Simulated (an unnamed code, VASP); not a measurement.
## One calculation of MgSn2O3, two programs

```
Mg Sn O
1.0
     6.16342    0.00000    0.00000
    -3.08171    5.33768    0.00000
     0.00000    0.00000    3.07197
Mg Sn O
1 2 3
Direct
  0.00000 0.00000 0.00000
  0.33333 0.66667 0.00000
  0.66667 0.33333 0.00000
  0.50000 0.00000 0.50000
  0.00000 0.50000 0.50000
  0.50000 0.50000 0.50000
```

Change from the starting cell: species swapped into the CeCo3Cu2 type (P6/mmm, No. 191).

Alike in both runs: functional PBE; k mesh 12 × 12 × 10; occupations gaussian, width 0.1 eV; no spin polarisation.

The unnamed code relaxed the structure, and its values are those at the end. VASP's run is a single point on that final structure, the one shown.

|  | VASP | unnamed code |
| --- | --- | --- |
| version | VASP 6.6.1 | unnamed code |
| potentials or method | VASP PAW PBE potentials, release 64 (Mg, Sn_d, O) | scalar-relativistic, plane waves, PAW |
| plane-wave cutoff (eV) | 520 | 420 |
| valence electrons in the cell | 48 | 56 |

|  | VASP | unnamed code | unnamed code less VASP |
| --- | --- | --- | --- |
| gap on the k mesh at the Fermi level (eV) | none | none | - |
| pressure (GPa) | 0.1 | 0.0 | -0.04 |

A gap of «none» marks a metal or a gap that the smearing closes. VASP's potentials hold 48 valence electrons a cell and the unnamed code's 56, so a difference there can come from the potentials and not from the codes.

Time and hardware:

- unnamed code: 6.1 min of wall time on 1 thread of an Arm Neoverse V1, started by `dft run input.yaml --threads 1 --pin off --max-ram 2560MiB --backend cpu --events-out ev --progress --plain --runs-dir out`.

Each run was timed once on a shared host, so it is rough. The unnamed code's time covers its whole relaxation, of 16 steps. The unnamed code was a development build.
